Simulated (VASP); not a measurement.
Bi2Te3: single point with r2SCAN

Crystal: Bi2Te3.

```
Bi Te
1.0
     2.16336    1.24902   10.02828
    -2.16336    1.24902   10.02828
     0.00000   -2.49803   10.02828
Bi Te
2 3
Direct
  0.60000 0.60000 0.60000
  0.40000 0.40000 0.40000
  0.79050 0.79050 0.79050
  0.20950 0.20950 0.20950
  0.00000 0.00000 0.00000
```

- Program: VASP 6.6.1
- Task: single point
- Functional: r2SCAN
- Potentials or basis: VASP PAW PBE potentials, release 64 (Bi_d, Te)
- Cutoff: 520 eV
- k mesh: 7 × 7 × 7
- Occupations: fermi-dirac, width 0.05 eV
- Spin: no spin polarisation

```
Pressure               : 3.8 GPa
Largest force          : 0.013 eV/Å
Band gap on the k mesh : 0.48 eV
```

Forces in eV/Å, atoms in the order of the input:
```
Bi   0.000  0.000 -0.013
Bi   0.000  0.000  0.013
Te   0.000  0.000 -0.003
Te   0.000  0.000  0.003
Te   0.000  0.000  0.000
```

Stress tensor (GPa, compression positive):
```
3.80 0.00 0.00
0.00 3.80 0.00
0.00 0.00 3.91
```

Levels at points of the mesh, in eV from the valence-band top:
```
           k point  band 22  band 23  band 24  band 25  band 26  band 27
(0.00, 0.00, 0.00)    -1.13    -1.13     0.00     0.48     0.59     0.59
```

It took 62 min on 1 thread of Intel(R) Xeon(R) Platinum 8488C (Sapphire Rapids) (shared host), peak memory 1.2 GiB.

Caveat: the cell stands under pressure; the PAW data sets were made with another functional, which shifts forces and pressure a little; spin-orbit coupling is left out, which moves the levels of the heavy elements. A k mesh can miss the band edges.
